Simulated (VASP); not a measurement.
# SnO (P4/nmm) in VASP: further runs

Runs on SnO. Level: PBE. Tasks: single point.

All numbers are computed with VASP 6.6.1; they aren't measurements. Logs are shortened: lines on timing, memory, paths and dates and some standing lists are left out, and cuts for length are marked.

### Step 1. The cell of the first run

It takes space group P4/nmm (No. 129, tetragonal). The conventional cell has a = 3.799 Å, b = 3.799 Å, c = 4.841 Å, α = 90.00°, β = 90.00°, γ = 90.00°. Sn (site symmetry 4mm) has 4 O at 2.22 Å within 2.9 Å. O (site symmetry -4m2) has 4 Sn at 2.22 Å and 4 O at 2.69 Å within 2.9 Å.

### Step 2. Single point, PBE

INCAR

```
PREC = Accurate
ENCUT = 600
EDIFF = 1E-6
ISMEAR = 0
SIGMA = 0.01
LREAL = False
LASPH = True
NELM = 120
ALGO = Normal
ISIF = 2
LWAVE = False
LCHARG = False
GGA = PE
NBANDS = 28
GGA_COMPAT = False
```

KPOINTS

```
regular mesh
0
Gamma
  3 3 2
```

POSCAR

```
SnO
1.0
    3.7986000000      0.0000000000      0.0000000000
    0.0000000000      3.7986000000      0.0000000000
    0.0000000000      0.0000000000      4.8408000000
Sn O
2 2
Direct
    0.5000000000      0.0000000000      0.2369000000
    0.0000000000      0.5000000000      0.7631000000
    0.0000000000      0.0000000000      0.0000000000
    0.5000000000      0.5000000000      0.0000000000
```

Potentials or basis: VASP PAW PBE potentials, release 64 (Sn_d, O).

Run with:

```
$ cat potpaw_PBE.64/Sn_d/POTCAR potpaw_PBE.64/O/POTCAR > POTCAR
$ mpirun -np 1 vasp_std > vasp.out
```

OUTCAR:

```text
PREC = Accurate
   ENCUT = 600
   EDIFF = 1E-6
   ISMEAR = 0
   LREAL = False
   LASPH = True
   NELM = 120
   ISIF = 2
   GGA = PE

 ion  position               nearest neighbor table
   1  0.500  0.000  0.237-   3 2.22   4 2.22   4 2.22   3 2.22   2 3.53   2 3.53   2 3.53   2 3.53
                             2 3.70   2 3.70   2 3.70   2 3.70
   2  0.000  0.500  0.763-   3 2.22   4 2.22   3 2.22   4 2.22   1 3.53   1 3.53   1 3.53   1 3.53
                             1 3.70   1 3.70   1 3.70   1 3.70
   3  0.000  0.000  0.000-   1 2.22   2 2.22   2 2.22   1 2.22
   4  0.500  0.500  0.000-   1 2.22   2 2.22   1 2.22   2 2.22

  LATTYP: Found a simple tetragonal cell.
 ALAT       =     3.7986000000
 C/A-ratio  =     1.2743642395

  Lattice vectors:

 A1 = (   3.7986000000,   0.0000000000,   0.0000000000)
 A2 = (   0.0000000000,   3.7986000000,   0.0000000000)
 A3 = (   0.0000000000,   0.0000000000,   4.8408000000)

Analysis of symmetry for initial positions (statically):
=====================================================================
 Subroutine PRICEL returns:
 Original cell was already a primitive cell.

 Routine SETGRP: Setting up the symmetry group for a
 simple tetragonal supercell.

 Subroutine GETGRP returns: Found 16 space group operations
 (whereof  8 operations were pure point group operations)
 out of a pool of 16 trial point group operations.

The static configuration has the point symmetry D_2d.
 The point group associated with its full space group is D_4h.

Analysis of symmetry for dynamics (positions and initial velocities):
=====================================================================
 Subroutine PRICEL returns:
 Original cell was already a primitive cell.

 Routine SETGRP: Setting up the symmetry group for a
 simple tetragonal supercell.

 Subroutine GETGRP returns: Found 16 space group operations
 (whereof  8 operations were pure point group operations)
 out of a pool of 16 trial point group operations.

The dynamic configuration has the point symmetry D_2d.
 The point group associated with its full space group is D_4h.

 Subroutine INISYM returns: Found 16 space group operations
 (whereof  8 operations are pure point group operations),
 and found     1 'primitive' translations

----------------------------------------------------------------------------------------

                                     Primitive cell

  volume of cell :      69.8497

  direct lattice vectors                    reciprocal lattice vectors
     3.798600000  0.000000000  0.000000000     0.263254883  0.000000000  0.000000000
     0.000000000  3.798600000  0.000000000     0.000000000  0.263254883  0.000000000
     0.000000000  0.000000000  4.840800000     0.000000000  0.000000000  0.206577425

  length of vectors
     3.798600000  3.798600000  4.840800000     0.263254883  0.263254883  0.206577425

  position of ions in fractional coordinates (direct lattice)
     0.500000000  0.000000000  0.236900000
     0.000000000  0.500000000  0.763100000
     0.000000000  0.000000000  0.000000000
     0.500000000  0.500000000  0.000000000

  ion indices of the primitive-cell ions
   primitive index   ion index
                 1           1
                 2           2
                 3           3
                 4           4

----------------------------------------------------------------------------------------

 KPOINTS: regular mesh

Automatic generation of k-mesh.
 Grid dimensions read from file:
 generate k-points for:    3    3    2

 Generating k-lattice:

  Cartesian coordinates                     Fractional coordinates (reciprocal lattice)
     0.087751628  0.000000000  0.000000000     0.333333333  0.000000000  0.000000000
     0.000000000  0.087751628  0.000000000     0.000000000  0.333333333  0.000000000
     0.000000000  0.000000000  0.103288713     0.000000000  0.000000000  0.500000000

  Length of vectors
     0.087751628  0.087751628  0.103288713

  Shift w.r.t. Gamma in fractional coordinates (k-lattice)
     0.000000000  0.000000000  0.000000000

 Subroutine IBZKPT returns following result:
 ===========================================

 Found      6 irreducible k-points:

 Following reciprocal coordinates:
            Coordinates               Weight
  0.000000  0.000000  0.000000      1.000000
  0.333333  0.000000  0.000000      4.000000
  0.333333  0.333333  0.000000      4.000000
  0.000000  0.000000  0.500000      1.000000
  0.333333  0.000000  0.500000      4.000000
  0.333333  0.333333  0.500000      4.000000
   k-points           NKPTS =      6   k-points in BZ     NKDIM =      6   number of bands    NBANDS=     28
   number of dos      NEDOS =    301   number of ions     NIONS =      4
   total plane-waves  NPLWV =  36000
   dimension x,y,z NGX =    30 NGY =   30 NGZ =   40
   dimension x,y,z NGXF=    60 NGYF=   60 NGZF=   80
   ions per type =               2   2
   NGX,Y,Z   is equivalent  to a cutoff of  13.13, 13.13, 13.74 a.u.
   NGXF,Y,Z  is equivalent  to a cutoff of  26.26, 26.26, 27.47 a.u.
 SYSTEM =  unknown system
   PREC   = accura    normal or accurate (medium, high low for compatibility)
   ISTART =      0    job   : 0-new  1-cont  2-samecut
   ICHARG =      2    charge: 1-file 2-atom 10-const
   ISPIN  =      1    spin polarized calculation?
   LNONCOLLINEAR =      F non collinear calculations
   LSORBIT =      F    spin-orbit coupling
   LASPH  =      T    aspherical Exc in radial PAW
   ENCUT  =  600.0 eV  44.10 Ry    6.64 a.u.   7.59  7.59  9.67*2*pi/ulx,y,z
   NELM   =    120;   NELMIN=  2; NELMDL= -5     # of ELM steps
   EDIFF  = 0.1E-05   stopping-criterion for ELM
   LREAL  =      F    real-space projection
   EDIFFG = 0.1E-04   stopping-criterion for IOM
   NSW    =      0    number of steps for IOM
   IBRION =     -1    ionic relax: 0-MD 1-quasi-New 2-CG
   NFREE  =      0    steps in history (QN), initial steepest desc. (CG)
   ISIF   =      2    stress and relaxation
   ISYM   =      2    0-nonsym 1-usesym 2-fastsym
   POTIM  = 0.5000    time-step for ionic-motion
   TEBEG  =    0.0;   TEEND  =   0.0 temperature during run
   PSTRESS=    0.0 pullay stress
   NELECT =      40.0000    total number of electrons
   NUPDOWN=      -1.0000    fix difference up-down
   EMIN   =  10.00;   EMAX   =-10.00  energy-range for DOS
   EFERMI =   0.00;   METHOD = LEGACY
   ISMEAR =     0;   SIGMA  =   0.01  broadening in eV -4-tet -1-fermi 0-gaus
   EFERMI_NEDOS =   21; number of points for ismear=-14 and -15
   IALGO  =     38    algorithm
   IMIX   =      4    mixing-type and parameters
     AMIX     =   0.40;   BMIX     =  1.00
     AMIX_MAG =   1.60;   BMIX_MAG =  1.00
  volume/ion in A,a.u.               =      17.46       117.84
  Fermi-wavevector in a.u.,A,eV,Ry     =   1.359482  2.569048 25.146163  1.848191
  Thomas-Fermi vector in A             =   2.486226
   LORBIT       =      0    0 simple, 1 ext, 2 COOP (PROOUT), +10 PAW based schemes
   GGA     = PE    functional components
   LHFCALC =     F    Hartree Fock is set to
   AEXX    =    0.0000 exact exchange contribution
   IVDW    =     0    specifies the selected vdW correction
   LEPSILON=     F    determine dielectric tensor
   LRPA    =     F    only Hartree local field effects (RPA)
 non-spin polarized calculation
 Gauss-broadening in eV      SIGMA  =   0.01
  energy-cutoff  :      600.00
  volume of cell :       69.85
 maximum number of plane-waves:      2354
 NGX is ok and might be reduce to    30

 number of electron      40.0000023 magnetization

 Free energy of the ion-electron system (eV)
  ---------------------------------------------------
  ext. energy  EPLUGINS =         0.00000000
  ---------------------------------------------------
  free energy    TOTEN  =       -22.66960284 eV

  energy without entropy =      -22.66960284  energy(sigma->0) =      -22.66960284

 E-fermi :   7.3006     XC(G=0): -10.2672

 val. band max:        7.2443843018   @ k =   0.0000   0.0000   0.0000
 cond. band min:       8.2998177627   @ k =   0.3333   0.3333   0.0000
 fundamental gap:      1.0554334610
 Fermi energy:         7.3006165294

 k-point     1 :       0.0000    0.0000    0.0000
  band No.  band energies     occupation
      1     -14.8305      2.00000
      2     -14.3681      2.00000
      3     -14.3665      2.00000
      4     -14.3665      2.00000
      5     -14.3229      2.00000
      6     -14.3104      2.00000
[... 20 lines left out ...]
     27      14.0073      0.00000
     28      14.4169      0.00000

 k-point     2 :       0.3333    0.0000    0.0000
  band No.  band energies     occupation
      1     -14.7727      2.00000
      2     -14.5615      2.00000
      3     -14.3456      2.00000
      4     -14.3453      2.00000
      5     -14.3301      2.00000
      6     -14.3268      2.00000
[... 20 lines left out ...]
     27      14.7940      0.00000
     28      17.5131      0.00000

 k-point     3 :       0.3333    0.3333    0.0000
  band No.  band energies     occupation
      1     -14.7727      2.00000
      2     -14.6858      2.00000
      3     -14.3401      2.00000
      4     -14.3359      2.00000
      5     -14.3321      2.00000
      6     -14.3195      2.00000
[... 20 lines left out ...]
     27      14.3011      0.00000
     28      15.4809      0.00000

 k-point     4 :       0.0000    0.0000    0.5000
  band No.  band energies     occupation
      1     -14.8139      2.00000
      2     -14.3850      2.00000
      3     -14.3340      2.00000
      4     -14.3340      2.00000
      5     -14.3063      2.00000
      6     -14.2866      2.00000
[... 20 lines left out ...]
     27      15.4090      0.00000
     28      15.4090      0.00000

 k-point     5 :       0.3333    0.0000    0.5000
  band No.  band energies     occupation
      1     -14.7739      2.00000
      2     -14.5885      2.00000
      3     -14.3619      2.00000
      4     -14.3510      2.00000
      5     -14.3298      2.00000
      6     -14.3272      2.00000
[... 20 lines left out ...]
     27      15.6593      0.00000
     28      17.3827      0.00000

 k-point     6 :       0.3333    0.3333    0.5000
  band No.  band energies     occupation
      1     -14.7590      2.00000
      2     -14.6760      2.00000
      3     -14.3468      2.00000
      4     -14.3263      2.00000
      5     -14.3237      2.00000
      6     -14.3171      2.00000
[... 20 lines left out ...]
     27      17.1188      0.00000
     28      17.4450      0.00000

------------------------ aborting loop because EDIFF is reached ----------------------------------------

  FORCE on cell =-STRESS in cart. coord.  units (eV):
  Direction    XX          YY          ZZ          XY          YZ          ZX
  --------------------------------------------------------------------------------------
  -------------------------------------------------------------------------------------
  Total        2.4375738      2.4375738      1.5377712      0.0000000      0.0000000      0.0000000
  in kB       55.9118798     55.9118798     35.2726449      0.0000000      0.0000000      0.0000000
  external PRESSURE =      49.0321348 kB  Pullay stress =       0.0000000 kB

 VOLUME and BASIS-vectors are now :
 -----------------------------------------------------------------------------
  energy-cutoff  :      600.00
  volume of cell :       69.85
      direct lattice vectors                 reciprocal lattice vectors
     3.798600000  0.000000000  0.000000000     0.263254883  0.000000000  0.000000000
     0.000000000  3.798600000  0.000000000     0.000000000  0.263254883  0.000000000
     0.000000000  0.000000000  4.840800000     0.000000000  0.000000000  0.206577425

 POSITION                                       TOTAL-FORCE (eV/Angst)
 -----------------------------------------------------------------------------------
      1.89930      0.00000      1.14679         0.000000      0.000000      0.626292
      0.00000      1.89930      3.69401        -0.000000      0.000000     -0.626292
      0.00000      0.00000      0.00000        -0.000000     -0.000000      0.000000
      1.89930      1.89930      0.00000         0.000000      0.000000      0.000000
 -----------------------------------------------------------------------------------
    total drift:                                0.000000      0.000000      0.000000

  FREE ENERGIE OF THE ION-ELECTRON SYSTEM (eV)
  ---------------------------------------------------
  free  energy   TOTEN  =       -22.6696028370 eV

  energy  without entropy=      -22.6696028370  energy(sigma->0) =      -22.66960284
```

It took 11 s on 1 thread of Intel Xeon 8481C, shared host; peak memory 0.18 GiB.

Results:

```
Free energy            : -22.6696 eV
Pressure               : 4.9 GPa
Largest force          : 0.626 eV/Å
Band gap on the k mesh : 1.06 eV (least direct gap 2.09 eV)
```

Forces in eV/Å, atoms in the order of the input:
```
Sn   0.000  0.000  0.626
Sn   0.000  0.000 -0.626
O    0.000  0.000  0.000
O    0.000  0.000  0.000
```

Caveat: the k points lie up to 0.65 Å⁻¹ apart; spin-orbit coupling is left out, which moves the levels of the heavy elements. A k mesh can miss the band edges.

### Step 3. Single point, PBE

INCAR

```
PREC = Accurate ; ENCUT = 600
EDIFF = 1E-6 ; ISMEAR = 0
SIGMA = 0.01 ; LREAL = False
LASPH = True ; NELM = 120
ALGO = Normal ; ISIF = 2
LWAVE = False ; LCHARG = False
GGA = PE ; NBANDS = 28
GGA_COMPAT = False
```

KPOINTS

```
regular mesh
0
Gamma
  6 6 5
```

POSCAR is that of step 2.

Potentials or basis: VASP PAW PBE potentials, release 64 (Sn_d, O).

Run with:

```
$ cat potpaw_PBE.64/Sn_d/POTCAR potpaw_PBE.64/O/POTCAR > POTCAR
$ mpirun -np 1 vasp_std > vasp.out
```

OUTCAR:

```text
PREC = Accurate
   ENCUT = 600
   EDIFF = 1E-6
   ISMEAR = 0
   LREAL = False
   LASPH = True
   NELM = 120
   ISIF = 2
   GGA = PE

 ion  position               nearest neighbor table
   1  0.500  0.000  0.237-   3 2.22   4 2.22   4 2.22   3 2.22   2 3.53   2 3.53   2 3.53   2 3.53
                             2 3.70   2 3.70   2 3.70   2 3.70
   2  0.000  0.500  0.763-   3 2.22   4 2.22   3 2.22   4 2.22   1 3.53   1 3.53   1 3.53   1 3.53
                             1 3.70   1 3.70   1 3.70   1 3.70
   3  0.000  0.000  0.000-   1 2.22   2 2.22   2 2.22   1 2.22
[... 950 lines left out ...]
  -------------------------------------------------------------------------------------
  Total        2.3572990      2.3572990      1.8454887      0.0000000     -0.0000000      0.0000000
  in kB       54.0705754     54.0705754     42.3309191      0.0000000     -0.0000000      0.0000000
  external PRESSURE =      50.1573566 kB  Pullay stress =       0.0000000 kB

 VOLUME and BASIS-vectors are now :
 -----------------------------------------------------------------------------
  energy-cutoff  :      600.00
  volume of cell :       69.85
      direct lattice vectors                 reciprocal lattice vectors
     3.798600000  0.000000000  0.000000000     0.263254883  0.000000000  0.000000000
     0.000000000  3.798600000  0.000000000     0.000000000  0.263254883  0.000000000
     0.000000000  0.000000000  4.840800000     0.000000000  0.000000000  0.206577425

 POSITION                                       TOTAL-FORCE (eV/Angst)
 -----------------------------------------------------------------------------------
      1.89930      0.00000      1.14679        -0.000000     -0.000000      0.578706
      0.00000      1.89930      3.69401         0.000000     -0.000000     -0.578706
      0.00000      0.00000      0.00000         0.000000     -0.000000      0.000000
      1.89930      1.89930      0.00000         0.000000      0.000000      0.000000
 -----------------------------------------------------------------------------------
    total drift:                                0.000000      0.000000      0.000000

  FREE ENERGIE OF THE ION-ELECTRON SYSTEM (eV)
  ---------------------------------------------------
  free  energy   TOTEN  =       -22.6639179921 eV

  energy  without entropy=      -22.6639179915  energy(sigma->0) =      -22.66391799
```

OSZICAR:

```text
N       E                     dE             d eps       ncg     rms          rms(c)
DAV:   1     0.441834259792E+03    0.44183E+03   -0.21528E+04  1760   0.238E+03
DAV:   2     0.412183766302E+02   -0.40062E+03   -0.38415E+03  1728   0.582E+02
DAV:   3    -0.231225745363E+02   -0.64341E+02   -0.63139E+02  1896   0.189E+02
DAV:   4    -0.262735364189E+02   -0.31510E+01   -0.31341E+01  1920   0.443E+01
DAV:   5    -0.263467263174E+02   -0.73190E-01   -0.73180E-01  1832   0.727E+00    0.117E+01
DAV:   6    -0.226842674842E+02    0.36625E+01   -0.16413E+01  2700   0.445E+01    0.491E+00
DAV:   7    -0.226822890269E+02    0.19785E-02   -0.19729E+00  1960   0.861E+00    0.247E+00
DAV:   8    -0.226699903776E+02    0.12299E-01   -0.26865E-01  2260   0.362E+00    0.805E-01
DAV:   9    -0.226629588795E+02    0.70315E-02   -0.42233E-02  2704   0.223E+00    0.233E-01
DAV:  10    -0.226640963186E+02   -0.11374E-02   -0.61438E-03  2200   0.699E-01    0.118E-01
DAV:  11    -0.226638986724E+02    0.19765E-03   -0.14212E-03  2532   0.362E-01    0.227E-02
DAV:  12    -0.226639245419E+02   -0.25869E-04   -0.19111E-04  1756   0.804E-02    0.307E-02
DAV:  13    -0.226639178389E+02    0.67030E-05   -0.39512E-05  2020   0.632E-02    0.208E-03
DAV:  14    -0.226639179921E+02   -0.15321E-06   -0.39641E-06  1792   0.141E-02
   1 F= -.22663918E+02 E0= -.22663918E+02  d E =-.573234E-09
```

stdout:

```text
POSCAR found type information on POSCAR SnO
 POSCAR found :  2 types and       4 ions
 scaLAPACK will be used
 LDA part: xc-table for (Slater+PW92), standard interpolation
 POSCAR, INCAR and KPOINTS ok, starting setup
 FFT: planning ... GRIDC
 FFT: planning ... GRID_SOFT
 FFT: planning ... GRID
 WAVECAR not read
 entering main loop
```

Run time: 36 s. Hardware: 1 thread of Intel Xeon 8481C, shared host; peak memory 0.22 GiB.

Results:

```yaml
Free_energy: -22.6639 eV
Pressure: 5.0 GPa
Largest_force: 0.579 eV/Å
Band_gap_on_the_k_mesh: 0.07 eV (least direct gap 1.98 eV)
```

Forces in eV/Å, atoms in the order of the input:
```
Sn   0.000  0.000  0.579
Sn   0.000  0.000 -0.579
O    0.000  0.000  0.000
O    0.000  0.000  0.000
```

Caveat: the cell stands under pressure; semilocal functionals underestimate gaps, and a narrow one can read as zero; spin-orbit coupling is left out, which moves the levels of the heavy elements. A k mesh can miss the band edges.
